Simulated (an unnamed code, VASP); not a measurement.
**Li: VASP beside the unnamed code**

```
Li
1.0
     3.01480    0.00000    0.00000
    -1.50740    2.61089    0.00000
     0.00000    0.00000    5.10832
Li
2
Direct
  0.33333 0.66667 0.25000
  0.71106 0.36583 0.75000
```

Alike in both runs: task electric field gradients; functional r2SCAN; k mesh 14 × 14 × 7; occupations fermi-dirac, width 0.05 eV; no spin polarisation.

```csv
,VASP,unnamed code
version,VASP 6.6.1,unnamed code
potentials or method,"VASP PAW PBE potentials, release 64 (Li_sv), cutoff 520 eV","all-electron PAW with datasets made for the crystal, scalar-relativistic"
```

The unnamed code gave:

```
rms of the force components (eV/Å)                   : 0.011
size of Vzz on the site where it differs most (V/Å²) : 0.1
```

Problem. What did VASP give for the same quantities?

Solution. rms of the force components (eV/Å): 0.009; size of Vzz on the site where it differs most (V/Å²): 0.1.

VASP's potentials were made for PBE, not for r2SCAN. Atom by atom the forces differ by 0.002 eV/Å (rms over components). The unnamed code ran all-electron here, and VASP with PAW potentials.

Noted on VASP's run: the cutoff is under 1.25 times that of the potentials, so the pressure is a little rough.

Run times:

- unnamed code: 3.8 s of wall time on 1 thread (processor not recorded), started by `dft run input.yaml --threads 1 --pin off --max-ram 2048MiB --backend cpu --events-out ev --progress --plain --runs-dir out`.

Each run was timed once on a host shared with other jobs, which can slow it. A time includes anything else that the run computed. The unnamed code was a development build. These times show the scale of the cost.
